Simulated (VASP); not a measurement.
Runs of VASP 6.6.1 on GaSb. The structure is that of space group F-43m (No. 216), or close to it. The cells are those of the table. 

```tsv
cell	gap on the mesh (eV)	pressure (GPa)
a = 4.395, b = 4.395, c = 6.340 Å, 4 atoms	none	-0.8
a = 4.395, b = 4.395, c = 6.464 Å, 4 atoms	none	-1.6
a = 4.395, b = 4.395, c = 6.215 Å, 4 atoms	none	0.0
a = 4.417, b = 4.417, c = 6.091 Å, 4 atoms	(a)	(b)
```

Alike in all rows: task single point; level PBE; potentials or basis VASP PAW PBE potentials, release 64 (Ga_d, Sb); no spin polarisation; k mesh 12 × 12 × 8; cutoff (eV) 520; smearing gaussian 0.1 eV.

Task: Fill in the values left out.

Result: (a) 0.14; (b) 0.5.

Caveats: semilocal functionals underestimate gaps, and a narrow one can read as zero; spin-orbit coupling is left out, which moves the levels of the heavy elements.

A k mesh can miss the band edges, and the runs leave out spin-orbit coupling on Ga, Sb.

A gap of «none» marks levels without a gap at the run's occupations.

Timing: 4 timed runs behind this (PBE single point; inputs of 4 atoms) took 3.2 to 14 min of wall time each, on one MPI rank of Intel Xeon 8259CL or Intel Xeon Platinum 8488C (Sapphire Rapids). Launch command: `mpirun -np 1 vasp_std > vasp.out`. The hosts were shared, so the times are rough.
